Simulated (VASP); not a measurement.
# TiAl (P4/mmm) in VASP: single point with r2SCAN

Aim: the single point of TiAl with r2SCAN.

All numbers are computed with VASP 6.6.1; they aren't measurements. Logs are shortened: lines on timing, memory, paths and dates and some standing lists are left out, and cuts for length are marked.

**1. The cell of the first run**

It takes space group P4/mmm (No. 123, tetragonal). The conventional cell has a = 3.306 Å, b = 3.306 Å, c = 3.433 Å, α = 90.00°, β = 90.00°, γ = 90.00°. Ti (site symmetry 4/mmm) has 8 Al at 2.90 Å and 6 Ti at 3.31 to 3.43 Å within 3.8 Å. Al (site symmetry 4/mmm) has 8 Ti at 2.90 Å and 6 Al at 3.31 to 3.43 Å within 3.8 Å.

**2. Single point, r2SCAN (strain +0.040 along x and y, +0.080 along z)**

The input, POSCAR:

```
TiAl
1.0
    3.3062265600      0.0000000000      0.0000000000
    0.0000000000      3.3062265600      0.0000000000
    0.0000000000      0.0000000000      3.4333891200
Ti Al
1 1
Direct
    0.0000000000      0.0000000000      0.0000000000
    0.5000000000      0.5000000000      0.5000000000
```

The input, INCAR.step1:

```
SYSTEM = TiAl
  PREC = Accurate
  ENCUT = 550
  ISMEAR = 0
  SIGMA = 0.15
  LREAL = .FALSE.
  LASPH = .TRUE.
  NELM = 120
  NBANDS = 14
  GGA = PE
  ALGO = Normal
  EDIFF = 1E-5
  LWAVE = .TRUE.
  LCHARG = .FALSE.
  GGA_COMPAT = .FALSE.
```

The input, INCAR.step2:

```
SYSTEM = TiAl
  PREC = Accurate
  ENCUT = 550
  EDIFF = 1E-6
  ISMEAR = 0
  SIGMA = 0.15
  LREAL = .FALSE.
  LASPH = .TRUE.
  NELM = 120
  ALGO = Normal
  ISIF = 2
  LWAVE = .FALSE.
  LCHARG = .FALSE.
  METAGGA = R2SCAN
  LMIXTAU = .TRUE.
  NBANDS = 14
  ISTART = 1
  GGA_COMPAT = .FALSE.
```

The input, KPOINTS:

```
regular mesh
0
G
  16 16 16
  0 0 0
```

Potentials or basis: VASP PAW PBE potentials, release 64 (Ti_sv, Al).

Started as:

```console
$ cat potpaw_PBE.64/Ti_sv/POTCAR potpaw_PBE.64/Al/POTCAR > POTCAR
$ cp INCAR.step1 INCAR
$ mpirun -np 1 vasp_std > vasp.out
$ cp INCAR.step2 INCAR
$ mpirun -np 1 vasp_std > vasp.out
```

OUTCAR:

```text
SYSTEM = TiAl
   PREC = Accurate
   ENCUT = 550
   EDIFF = 1E-6
   ISMEAR = 0
   LREAL = .FALSE.
   LASPH = .TRUE.
   NELM = 120
   ISIF = 2
   METAGGA = R2SCAN
   ISTART = 1

 ion  position               nearest neighbor table
   1  0.000  0.000  0.000-   2 2.90   2 2.90   2 2.90   2 2.90   2 2.90   2 2.90   2 2.90   2 2.90

   2  0.500  0.500  0.500-   1 2.90   1 2.90   1 2.90   1 2.90   1 2.90   1 2.90   1 2.90   1 2.90

  LATTYP: Found a simple tetragonal cell.
 ALAT       =     3.3062265600
 C/A-ratio  =     1.0384615385

  Lattice vectors:

 A1 = (   3.3062265600,   0.0000000000,   0.0000000000)
 A2 = (   0.0000000000,   3.3062265600,   0.0000000000)
 A3 = (   0.0000000000,   0.0000000000,   3.4333891200)

Analysis of symmetry for initial positions (statically):
=====================================================================
 Subroutine PRICEL returns:
 Original cell was already a primitive cell.

 Routine SETGRP: Setting up the symmetry group for a
 simple tetragonal supercell.

 Subroutine GETGRP returns: Found 16 space group operations
 (whereof 16 operations were pure point group operations)
 out of a pool of 16 trial point group operations.

The static configuration has the point symmetry D_4h.

Analysis of symmetry for dynamics (positions and initial velocities):
=====================================================================
 Subroutine PRICEL returns:
 Original cell was already a primitive cell.

 Routine SETGRP: Setting up the symmetry group for a
 simple tetragonal supercell.

 Subroutine GETGRP returns: Found 16 space group operations
 (whereof 16 operations were pure point group operations)
 out of a pool of 16 trial point group operations.

The dynamic configuration has the point symmetry D_4h.

 Subroutine INISYM returns: Found 16 space group operations
 (whereof 16 operations are pure point group operations),
 and found     1 'primitive' translations

----------------------------------------------------------------------------------------

                                     Primitive cell

  volume of cell :      37.5308

  direct lattice vectors                    reciprocal lattice vectors
     3.306226560  0.000000000  0.000000000     0.302459611  0.000000000  0.000000000
     0.000000000  3.306226560  0.000000000     0.000000000  0.302459611  0.000000000
     0.000000000  0.000000000  3.433389120     0.000000000  0.000000000  0.291257403

  length of vectors
     3.306226560  3.306226560  3.433389120     0.302459611  0.302459611  0.291257403

  position of ions in fractional coordinates (direct lattice)
     0.000000000  0.000000000  0.000000000
     0.500000000  0.500000000  0.500000000

  ion indices of the primitive-cell ions
   primitive index   ion index
                 1           1
                 2           2

----------------------------------------------------------------------------------------

 KPOINTS: regular mesh

Automatic generation of k-mesh.
 Grid dimensions read from file:
 generate k-points for:   16   16   16

 Generating k-lattice:

  Cartesian coordinates                     Fractional coordinates (reciprocal lattice)
     0.018903726  0.000000000  0.000000000     0.062500000  0.000000000  0.000000000
     0.000000000  0.018903726  0.000000000     0.000000000  0.062500000  0.000000000
     0.000000000  0.000000000  0.018203588     0.000000000  0.000000000  0.062500000

  Length of vectors
     0.018903726  0.018903726  0.018203588

  Shift w.r.t. Gamma in fractional coordinates (k-lattice)
     0.000000000  0.000000000  0.000000000

 Subroutine IBZKPT returns following result:
 ===========================================

 Found    405 irreducible k-points:

 Following reciprocal coordinates:
            Coordinates               Weight
  0.000000  0.000000  0.000000      1.000000
  0.062500  0.000000  0.000000      4.000000
  0.125000  0.000000  0.000000      4.000000
  0.187500  0.000000  0.000000      4.000000
  0.250000  0.000000  0.000000      4.000000
  0.312500  0.000000  0.000000      4.000000
[... 16 lines left out ...]
  0.437500  0.125000  0.000000      8.000000
  0.500000  0.125000  0.000000      4.000000
 [... further k-points ...]
   k-points           NKPTS =    405   k-points in BZ     NKDIM =    405   number of bands    NBANDS=     14
   number of dos      NEDOS =    301   number of ions     NIONS =      2
   total plane-waves  NPLWV =  21952
   dimension x,y,z NGX =    28 NGY =   28 NGZ =   28
   dimension x,y,z NGXF=    56 NGYF=   56 NGZF=   56
   ions per type =               1   1
   NGX,Y,Z   is equivalent  to a cutoff of  14.08, 14.08, 13.56 a.u.
   NGXF,Y,Z  is equivalent  to a cutoff of  28.16, 28.16, 27.12 a.u.
 SYSTEM =  TiAl
   PREC   = accura    normal or accurate (medium, high low for compatibility)
   ISTART =      1    job   : 0-new  1-cont  2-samecut
   ICHARG =      0    charge: 1-file 2-atom 10-const
   ISPIN  =      1    spin polarized calculation?
   LNONCOLLINEAR =      F non collinear calculations
   LSORBIT =      F    spin-orbit coupling
   LASPH  =      T    aspherical Exc in radial PAW
   ENCUT  =  550.0 eV  40.42 Ry    6.36 a.u.   6.32  6.32  6.57*2*pi/ulx,y,z
   NELM   =    120;   NELMIN=  2; NELMDL=  0     # of ELM steps
   EDIFF  = 0.1E-05   stopping-criterion for ELM
   LREAL  =      F    real-space projection
   EDIFFG = 0.1E-04   stopping-criterion for IOM
   NSW    =      0    number of steps for IOM
   IBRION =     -1    ionic relax: 0-MD 1-quasi-New 2-CG
   NFREE  =      0    steps in history (QN), initial steepest desc. (CG)
   ISIF   =      2    stress and relaxation
   ISYM   =      2    0-nonsym 1-usesym 2-fastsym
   POTIM  = 0.5000    time-step for ionic-motion
   TEBEG  =    0.0;   TEEND  =   0.0 temperature during run
   PSTRESS=    0.0 pullay stress
   NELECT =      15.0000    total number of electrons
   NUPDOWN=      -1.0000    fix difference up-down
   EMIN   =  10.00;   EMAX   =-10.00  energy-range for DOS
   EFERMI =   0.00;   METHOD = LEGACY
   ISMEAR =     0;   SIGMA  =   0.15  broadening in eV -4-tet -1-fermi 0-gaus
   EFERMI_NEDOS =   21; number of points for ismear=-14 and -15
   IALGO  =     38    algorithm
   IMIX   =      4    mixing-type and parameters
     AMIX     =   0.40;   BMIX     =  1.00
     AMIX_MAG =   1.60;   BMIX_MAG =  1.00
  volume/ion in A,a.u.               =      18.77       126.64
  Fermi-wavevector in a.u.,A,eV,Ry     =   1.205894  2.278809 19.785328  1.454181
  Thomas-Fermi vector in A             =   2.341577
   LORBIT       =      0    0 simple, 1 ext, 2 COOP (PROOUT), +10 PAW based schemes
   METAGGA = R2SCAN    functional components
   LHFCALC =     F    Hartree Fock is set to
   AEXX    =    0.0000 exact exchange contribution
   IVDW    =     0    specifies the selected vdW correction
   LEPSILON=     F    determine dielectric tensor
   LRPA    =     F    only Hartree local field effects (RPA)
 non-spin polarized calculation
 Gauss-broadening in eV      SIGMA  =   0.15
  energy-cutoff  :      550.00
  volume of cell :       37.53
 maximum number of plane-waves:      1128
 NGX is ok and might be reduce to    28

 number of electron      14.9999997 magnetization

 Free energy of the ion-electron system (eV)
  ---------------------------------------------------
  ext. energy  EPLUGINS =         0.00000000
  ---------------------------------------------------
  free energy    TOTEN  =       -20.04929720 eV

  energy without entropy =      -20.02103531  energy(sigma->0) =      -20.03516626

 E-fermi :   7.2644     XC(G=0): -11.2056

 val. band max:        7.2623992009   @ k =   0.3750   0.2500   0.3750
 cond. band min:       7.2644912862   @ k =   0.3750   0.3125   0.2500
 fundamental gap:      0.0020920853
 Fermi energy:         7.2644030038

 k-point     1 :       0.0000    0.0000    0.0000
  band No.  band energies     occupation
      1     -52.3383      2.00000
      2     -27.5326      2.00000
      3     -27.4785      2.00000
      4     -27.4785      2.00000
      5      -1.8806      2.00000
      6       5.9755      2.00000
      7       6.0281      2.00000
      8       8.9037      0.00000
      9       8.9037      0.00000
     10       9.1044      0.00000
     11      10.5528      0.00000
     12      11.5328      0.00000
     13      11.5328      0.00000
     14      15.3748      0.00000

 k-point     2 :       0.0625    0.0000    0.0000
  band No.  band energies     occupation
      1     -52.3379      2.00000
      2     -27.5322      2.00000
      3     -27.4829      2.00000
      4     -27.4781      2.00000
      5      -1.8213      2.00000
      6       5.9729      2.00000
      7       6.0252      2.00000
      8       8.7666      0.00000
      9       8.9104      0.00000
     10       9.0103      0.00000
     11      10.7349      0.00000
     12      11.2113      0.00000
     13      11.6716      0.00000
     14      15.3387      0.00000

 k-point     3 :       0.1250    0.0000    0.0000
  band No.  band energies     occupation
      1     -52.3369      2.00000
      2     -27.5311      2.00000
      3     -27.4954      2.00000
      4     -27.4771      2.00000
      5      -1.6444      2.00000
      6       5.8559      2.00000
      7       6.0920      2.00000
      8       8.4678      0.00000
      9       8.7807      0.00000
     10       8.9296      0.00000
     11      10.5561      0.00000
     12      11.1702      0.00000
     13      12.0368      0.00000
     14      15.1931      0.00000
[... 324 lines left out ...]
 k-point    23 :       0.4375    0.1250    0.0000
  band No.  band energies     occupation
      1     -52.3282      2.00000
      2     -27.5867      2.00000
      3     -27.5212      2.00000
      4     -27.4853      2.00000
      5       0.9508      2.00000
      6       2.8772      2.00000
      7       6.8040      1.99999
      8       7.3658      0.33912
      9       7.4105      0.16842
     10       8.8523      0.00000
     11       9.8039      0.00000
     12      13.2883      0.00000
     13      14.7247      0.00000
     14      14.8218      0.00000

 k-point    24 :       0.5000    0.1250    0.0000
  band No.  band energies     occupation
      1     -52.3278      2.00000
      2     -27.5910      2.00000
      3     -27.5208      2.00000
      4     -27.4849      2.00000
      5       1.3418      2.00000
      6       2.4291      2.00000
      7       6.8818      1.99969
      8       7.3288      0.54346
      9       7.3400      0.47614
     10       8.8621      0.00000
     11       9.8364      0.00000
     12      13.4220      0.00000
     13      14.9746      0.00000
     14      15.3845      0.00000

 [... further k-points ...]

------------------------ aborting loop because EDIFF is reached ----------------------------------------

  FORCE on cell =-STRESS in cart. coord.  units (eV):
  Direction    XX          YY          ZZ          XY          YZ          ZX
  --------------------------------------------------------------------------------------
  -------------------------------------------------------------------------------------
  Total       -3.4289882     -3.4289882     -2.9599582      0.0000000      0.0000000      0.0000000
  in kB     -146.3822180   -146.3822180   -126.3595053      0.0000000      0.0000000      0.0000000
  external PRESSURE =    -139.7079804 kB  Pullay stress =       0.0000000 kB

 VOLUME and BASIS-vectors are now :
 -----------------------------------------------------------------------------
  energy-cutoff  :      550.00
  volume of cell :       37.53
      direct lattice vectors                 reciprocal lattice vectors
     3.306226560  0.000000000  0.000000000     0.302459611  0.000000000  0.000000000
     0.000000000  3.306226560  0.000000000     0.000000000  0.302459611  0.000000000
     0.000000000  0.000000000  3.433389120     0.000000000  0.000000000  0.291257403

 POSITION                                       TOTAL-FORCE (eV/Angst)
 -----------------------------------------------------------------------------------
      0.00000      0.00000      0.00000         0.000000      0.000000      0.000000
      1.65311      1.65311      1.71669         0.000000      0.000000      0.000000
 -----------------------------------------------------------------------------------
    total drift:                                0.000000     -0.000000     -0.000000

  FREE ENERGIE OF THE ION-ELECTRON SYSTEM (eV)
  ---------------------------------------------------
  free  energy   TOTEN  =       -20.0492972003 eV

  energy  without entropy=      -20.0210353144  energy(sigma->0) =      -20.03516626
```

Wall time 13 min (1 thread of Oxide Virtual Turin-like, shared host); peak memory 0.32 GiB.

Results:

| Item | Value |
| --- | --- |
| Free energy | -20.0493 eV |
| Pressure | -14.0 GPa |
| Band gap on the k mesh | zero (an odd number of electrons rules out a gap without spin polarisation) |

Stress tensor (GPa, compression positive):
```
-14.64   0.00   0.00
  0.00 -14.64   0.00
  0.00   0.00 -12.64
```

Caveat: the cell differs from its parent crystal (strain +0.040 along x and y, +0.080 along z); the cell stands under tension; the PAW data sets were made with another functional, which shifts forces and pressure a little.
